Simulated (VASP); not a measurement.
The system is KH2Cl3.

```
K H Cl
1.0
     3.38218   -5.15756    0.00000
     3.38218    5.15756    0.00000
     0.00000    0.00000    3.36661
K H Cl
1 2 3
Direct
  0.50000 0.50000 0.00000
  0.21563 0.78437 0.00000
  0.78437 0.21563 0.00000
  0.00000 0.00000 0.00000
  0.50000 0.00000 0.50000
  0.00000 0.50000 0.50000
```

The cell was generated, and may not be a known phase.

```yaml
Program: VASP 6.6.1
Task: relaxation of cell and atoms
Functional: PBE
Potentials_or_basis: VASP PAW PBE potentials, release 64 (K_sv, H, Cl)
Cutoff: 500 eV
k_mesh: 2 × 2 × 4
Occupations: gaussian, width 0.15 eV
Spin: no spin polarisation
```

At the start: pressure -3.7 GPa; volume 19.58 Å³/atom.

How do energy, volume and symmetry change on relaxing?

Over 13 steps the energy falls by 297.1 meV/atom and the volume is 19.19 Å³/atom (-2.0 %); space group Cmmm (No. 65, to 0.1 Å) before and after.

Step by step:
```csv
step,energy change (eV),largest force (eV/Å),pressure (GPa),volume (Å³)
1,0.0000,1.0984,-3.67,117.45
2,-0.2870,1.1803,-2.29,109.98
3,-0.6007,1.4121,3.96,93.66
4,-0.8237,1.4096,4.77,92.66
5,-1.1353,0.0809,9.67,89.53
6,-1.3398,0.6631,7.97,94.31
7,-1.3754,1.4533,7.28,98.25
8,-1.6805,0.4607,2.93,105.81
9,-1.7495,0.3932,-0.74,115.78
10,-1.7591,0.2204,0.00,113.32
11,-1.7593,0.1968,0.10,113.00
12,-1.7671,0.1603,0.05,113.54
13,-1.7826,0.0412,-0.04,115.12
```

Final structure:
```
CELL_PARAMETERS angstrom
3.33217 -4.77074 0.00000
3.33217 4.77074 0.00000
0.00000 0.00000 3.62074
ATOMIC_POSITIONS crystal
K 0.50000 0.50000 0.00000
H 0.15307 0.84693 0.00000
H 0.84693 0.15307 0.00000
Cl 0.00000 0.00000 0.00000
Cl 0.50000 0.00000 0.50000
Cl 0.00000 0.50000 0.50000
```

Caveat: the k points lie up to 0.58 Å⁻¹ apart in the final cell; the relaxation stopped at a loose force limit of 0.08 eV/Å, so its end isn't a converged minimum.

Run time: the PBE cell relaxation behind this (6 atoms in its input) took 4.3 min of wall time on one MPI rank of Intel Xeon (Emerald Rapids). Launch command: `mpirun -np 1 vasp_std > vasp.out`. The host was shared with other jobs, which can slow a run.
